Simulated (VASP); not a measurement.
# HfN (R3m) in VASP: further runs

HfN is run at these levels: LDA; tasks: single point.

Program: VASP 6.6.1. These are calculated values, not measurements. Logs are shortened: lines on timing, memory, paths and dates and some standing lists are left out, and cuts for length are marked.

### Step 1. The cell of the first run

It takes space group R3m (No. 160, trigonal). Conventional cell: a = 3.472 Å, b = 3.472 Å, c = 8.504 Å, α = 90.00°, β = 90.00°, γ = 120.00°. Within 2.8 Å of Hf (site symmetry 3m) lie 4 N at 2.08 to 2.28 Å. Within 2.8 Å of N (site symmetry 3m) lie 4 Hf at 2.08 to 2.28 Å.

### Step 2. Single point, LDA

Contents of INCAR:

```
ALGO = Normal
EDIFF = 1E-6
ENCUT = 520
ISIF = 2
ISMEAR = 0
LASPH = T
LCHARG = F
LREAL = F
LWAVE = F
NBANDS = 14
NELM = 80
PREC = Accurate
SIGMA = 0.15
```

Contents of KPOINTS:

```
k-points
0
Gamma
  16 16 16
```

Contents of POSCAR:

```
HfN
1.0
    0.0000000000      2.4548220000      2.4548220000
    2.4548220000      0.0000000000      2.4548220000
    2.4548220000      2.4548220000      0.0000000000
Hf N
1 1
Direct
    0.0000000000      0.0000000000      0.0000000000
    0.8029178126      0.7323607291      0.7323607291
```

Potentials or basis: VASP PAW LDA potentials, release 64 (Hf_pv, N).

On the command line:

```console
$ cat potpaw_LDA.64/Hf_pv/POTCAR potpaw_LDA.64/N/POTCAR > POTCAR
$ mpirun -np 1 vasp_std > vasp.out
```

OUTCAR:

```text
EDIFF = 1E-6
   ENCUT = 520
   ISIF = 2
   ISMEAR = 0
   LASPH = T
   LREAL = F
   NELM = 80
   PREC = Accurate

 ion  position               nearest neighbor table
   1  0.000  0.000  0.000-   2 2.08   2 2.08   2 2.08   2 2.28
   2  0.803  0.732  0.732-   1 2.08   1 2.08   1 2.08   1 2.28

  LATTYP: Found a face centered cubic cell.
 ALAT       =     4.9096440000

  Lattice vectors:

 A1 = (   0.0000000000,   2.4548220000,   2.4548220000)
 A2 = (   2.4548220000,   0.0000000000,   2.4548220000)
 A3 = (   2.4548220000,   2.4548220000,   0.0000000000)

Analysis of symmetry for initial positions (statically):
=====================================================================
 Subroutine PRICEL returns:
 Original cell was already a primitive cell.

 Routine SETGRP: Setting up the symmetry group for a
 face centered cubic supercell.

 Subroutine GETGRP returns: Found  6 space group operations
 (whereof  6 operations were pure point group operations)
 out of a pool of 48 trial point group operations.

The static configuration has the point symmetry C_3v.

Analysis of symmetry for dynamics (positions and initial velocities):
=====================================================================
 Subroutine PRICEL returns:
 Original cell was already a primitive cell.

 Routine SETGRP: Setting up the symmetry group for a
 face centered cubic supercell.

 Subroutine GETGRP returns: Found  6 space group operations
 (whereof  6 operations were pure point group operations)
 out of a pool of 48 trial point group operations.

The dynamic configuration has the point symmetry C_3v.

 Subroutine INISYM returns: Found  6 space group operations
 (whereof  6 operations are pure point group operations),
 and found     1 'primitive' translations

----------------------------------------------------------------------------------------

                                     Primitive cell

  volume of cell :      29.5863

  direct lattice vectors                    reciprocal lattice vectors
     0.000000000  2.454822000  2.454822000    -0.203680756  0.203680756  0.203680756
     2.454822000  0.000000000  2.454822000     0.203680756 -0.203680756  0.203680756
     2.454822000  2.454822000  0.000000000     0.203680756  0.203680756 -0.203680756

  length of vectors
     3.471642566  3.471642566  3.471642566     0.352785417  0.352785417  0.352785417

  position of ions in fractional coordinates (direct lattice)
     0.000000000  0.000000000  0.000000000
     0.802917813  0.732360729  0.732360729

[... 82 lines left out ...]
   ISIF   =      2    stress and relaxation
   ISYM   =      2    0-nonsym 1-usesym 2-fastsym
   POTIM  = 0.5000    time-step for ionic-motion
   TEBEG  =    0.0;   TEEND  =   0.0 temperature during run
   PSTRESS=    0.0 pullay stress
   NELECT =      15.0000    total number of electrons
   NUPDOWN=      -1.0000    fix difference up-down
   EMIN   =  10.00;   EMAX   =-10.00  energy-range for DOS
   EFERMI =   0.00;   METHOD = LEGACY
   ISMEAR =     0;   SIGMA  =   0.15  broadening in eV -4-tet -1-fermi 0-gaus
   EFERMI_NEDOS =   21; number of points for ismear=-14 and -15
   IALGO  =     38    algorithm
   IMIX   =      4    mixing-type and parameters
     AMIX     =   0.40;   BMIX     =  1.00
     AMIX_MAG =   1.60;   BMIX_MAG =  1.00
  volume/ion in A,a.u.               =      14.79        99.83
  Fermi-wavevector in a.u.,A,eV,Ry     =   1.305395  2.466839 23.185087  1.704056
  Thomas-Fermi vector in A             =   2.436267
   LORBIT       =      0    0 simple, 1 ext, 2 COOP (PROOUT), +10 PAW based schemes
   GGA     = CA    functional components
   LHFCALC =     F    Hartree Fock is set to
   AEXX    =    0.0000 exact exchange contribution
   IVDW    =     0    specifies the selected vdW correction
   LEPSILON=     F    determine dielectric tensor
   LRPA    =     F    only Hartree local field effects (RPA)
 non-spin polarized calculation
 Gauss-broadening in eV      SIGMA  =   0.15
  energy-cutoff  :      520.00
  volume of cell :       29.59
 maximum number of plane-waves:       821
 NGX is ok and might be reduce to    28

 number of electron      15.0000001 magnetization

 Free energy of the ion-electron system (eV)
  ---------------------------------------------------
  ext. energy  EPLUGINS =         0.00000000
  ---------------------------------------------------
  free energy    TOTEN  =       -22.91051129 eV

  energy without entropy =      -22.90208535  energy(sigma->0) =      -22.90629832

 E-fermi :   5.5386     XC(G=0): -11.5030

 val. band max:        5.5382784310   @ k =   0.4375   0.2500   0.0000
 cond. band min:       5.5489782490   @ k =  -0.3125   0.3125   0.0000
 fundamental gap:      0.0106998180
 Fermi energy:         5.5386497820

 k-point     1 :       0.0000    0.0000    0.0000
  band No.  band energies     occupation
      1     -25.3672      2.00000
      2     -25.3672      2.00000
      3     -25.3483      2.00000
      4     -10.3512      2.00000
      5      -0.0098      2.00000
      6      -0.0098      2.00000
      7       0.4424      2.00000
      8       4.8904      2.00000
      9       7.6654      0.00000
     10       7.6654      0.00000
     11      11.1225      0.00000
     12      12.7479      0.00000
     13      12.7479      0.00000
     14      16.9831      0.00000
[... 377 lines left out ...]
      1     -25.5072      2.00000
      2     -25.3951      2.00000
      3     -25.3650      2.00000
      4      -9.9664      2.00000
      5      -0.4674      2.00000
      6       0.3402      2.00000
      7       0.5895      2.00000
      8       6.0057      0.00001
      9       7.1217      0.00000
     10       7.5487      0.00000
     11      11.7491      0.00000
     12      12.2363      0.00000
     13      12.7119      0.00000
     14      15.7495      0.00000

 [... further k-points ...]
[... 5 lines left out ...]
  --------------------------------------------------------------------------------------
  -------------------------------------------------------------------------------------
  Total       -1.4779054     -1.4779054     -1.4779054      0.6126792     -0.6126792      0.6126792
  in kB      -80.0326486    -80.0326486    -80.0326486     33.1782661    -33.1782661     33.1782661
  external PRESSURE =     -80.0326486 kB  Pullay stress =       0.0000000 kB

 VOLUME and BASIS-vectors are now :
 -----------------------------------------------------------------------------
  energy-cutoff  :      520.00
  volume of cell :       29.59
      direct lattice vectors                 reciprocal lattice vectors
     0.000000000  2.454822000  2.454822000    -0.203680756  0.203680756  0.203680756
     2.454822000  0.000000000  2.454822000     0.203680756 -0.203680756  0.203680756
     2.454822000  2.454822000  0.000000000     0.203680756  0.203680756 -0.203680756

 POSITION                                       TOTAL-FORCE (eV/Angst)
 -----------------------------------------------------------------------------------
      0.00000      0.00000      0.00000        -0.770413      0.770413      0.770413
      3.59563      3.76884      3.76884         0.770413     -0.770413     -0.770413
 -----------------------------------------------------------------------------------
    total drift:                               -0.000002      0.000002      0.000002

  FREE ENERGIE OF THE ION-ELECTRON SYSTEM (eV)
  ---------------------------------------------------
  free  energy   TOTEN  =       -22.9105112936 eV

  energy  without entropy=      -22.9020853496  energy(sigma->0) =      -22.90629832
```

OSZICAR:

```text
N       E                     dE             d eps       ncg     rms          rms(c)
DAV:   1     0.394358125108E+02    0.39436E+02   -0.76933E+03 11676   0.973E+02
DAV:   2    -0.242664111590E+02   -0.63702E+02   -0.59649E+02 15724   0.225E+02
DAV:   3    -0.265537344372E+02   -0.22873E+01   -0.22773E+01 13554   0.349E+01
DAV:   4    -0.265659797999E+02   -0.12245E-01   -0.12243E-01 13872   0.307E+00
DAV:   5    -0.265661107832E+02   -0.13098E-03   -0.13098E-03 13624   0.281E-01    0.557E+01
DAV:   6    -0.231347605518E+02    0.34314E+01   -0.13418E+01 11886   0.249E+01    0.408E+01
DAV:   7    -0.229523069382E+02    0.18245E+00   -0.76002E-01 12270   0.662E+00    0.255E+01
DAV:   8    -0.229178761004E+02    0.34431E-01   -0.12319E-01 13860   0.304E+00    0.644E+00
DAV:   9    -0.229107011371E+02    0.71750E-02   -0.18666E-02 13176   0.104E+00    0.164E+00
DAV:  10    -0.229105556894E+02    0.14545E-03   -0.12133E-03 14466   0.300E-01    0.290E-01
DAV:  11    -0.229105118041E+02    0.43885E-04   -0.13511E-04 13320   0.101E-01    0.474E-02
DAV:  12    -0.229105113988E+02    0.40535E-06   -0.12820E-05 15510   0.277E-02    0.247E-02
DAV:  13    -0.229105112936E+02    0.10516E-06   -0.31167E-07  7860   0.524E-03
   1 F= -.22910511E+02 E0= -.22906298E+02  d E =-.842594E-02
```

stdout:

```text
POSCAR found type information on POSCAR HfN
 POSCAR found :  2 types and       2 ions
 scaLAPACK will be used
 LDA part: xc-table for (Slater(with rela. corr.)+CA(PZ))
 , standard interpolation
 POSCAR, INCAR and KPOINTS ok, starting setup
 FFT: planning ... GRIDC
 FFT: planning ... GRID_SOFT
 FFT: planning ... GRID
 WAVECAR not read
 entering main loop
```

Wall time 2.4 min (1 thread of Intel Xeon Platinum 8259CL at 2.50GHz (Skylake/Cascade Lake), shared host); peak memory 0.29 GiB.

Results:

- Free energy: -22.9105 eV
- Pressure: -8.0 GPa
- Largest force: 1.334 eV/Å
- Band gap on the k mesh: zero (an odd number of electrons rules out a gap without spin polarisation)

Forces in eV/Å, atoms in the order of the input:
```
Hf  -0.770  0.770  0.770
N    0.770 -0.770 -0.770
```

Caveat: the cell differs from its parent crystal (all N atoms moved -0.150 Å, as atom 2 towards its neighbour atom 1 (Hf) at 2.126 Å); the cell stands under tension; spin-orbit coupling is left out, which moves the levels of the heavy elements; an odd number of electrons without spin polarisation forces a metal; a magnetic or distorted state may lie lower.

### Step 3. Single point, LDA

Contents of INCAR:

```
SYSTEM = HfN
PREC = Accurate ; ENCUT = 520
EDIFF = 1E-6 ; ISMEAR = 0
SIGMA = 0.15 ; LREAL = .False.
LASPH = .True. ; NELM = 60
ALGO = Normal ; ISIF = 2
LWAVE = .False. ; LCHARG = .True.
LELF = .True. ; LVHAR = .True.
NBANDS = 14
```

Contents of KPOINTS:

```
Automatic mesh
0
Gamma
  16 16 16
  0 0 0
```

Changes to POSCAR since step 2:

```diff
@@ -9,2 +9,2 @@
     0.0000000000      0.0000000000      0.0000000000
-    0.8029178126      0.7323607291      0.7323607291
+    0.7235410937      0.7588196354      0.7588196354
```

Potentials or basis: VASP PAW LDA potentials, release 64 (Hf_pv, N).

On the command line:

```console
$ cat potpaw_LDA.64/Hf_pv/POTCAR potpaw_LDA.64/N/POTCAR > POTCAR
$ mpirun -np 1 vasp_std > vasp.out
```

It took 2.6 min on 1 thread of Intel Xeon Platinum 8259CL at 2.50GHz (Skylake/Cascade Lake), shared host; peak memory 0.29 GiB.

Results (log left out):

```
Free energy            : -22.9847 eV
Pressure               : -9.3 GPa
Largest force          : 0.958 eV/Å
Band gap on the k mesh : zero (an odd number of electrons rules out a gap without spin polarisation)
```

Forces on the atoms (eV/Å):
```
Hf   0.553 -0.553 -0.553
N   -0.553  0.553  0.553
```

Stress tensor (GPa, compression positive):
```
-9.33 -2.40 -2.40
-2.40 -9.33  2.40
-2.40  2.40 -9.33
```

Levels at points of the mesh, in eV from the Fermi level:
| k point | band 5 | band 6 | band 7 | band 8 | band 9 | band 10 |
| --- | --- | --- | --- | --- | --- | --- |
| (0.00, 0.00, 0.00) | -5.56 | -5.39 | -5.39 | -0.63 | 2.12 | 2.12 |
| (0.50, 0.00, 0.00) | -5.65 | -4.67 | -4.67 | 1.07 | 2.60 | 2.60 |
| (0.00, 0.50, 0.00) | -5.68 | -5.01 | -4.83 | 1.70 | 2.36 | 2.92 |
| (0.50, 0.50, 0.00) | -6.90 | -3.64 | -3.51 | -1.11 | 2.14 | 3.90 |

Caveat: the cell differs from its parent crystal (all N atoms moved +0.075 Å, as atom 2 towards its neighbour atom 1 (Hf) at 2.126 Å); the cell stands under tension; spin-orbit coupling is left out, which moves the levels of the heavy elements; an odd number of electrons without spin polarisation forces a metal; a magnetic or distorted state may lie lower.

[end of part 1 of 2]

The gap in the log of VASP goes by the Fermi energy; the results here count the filled bands.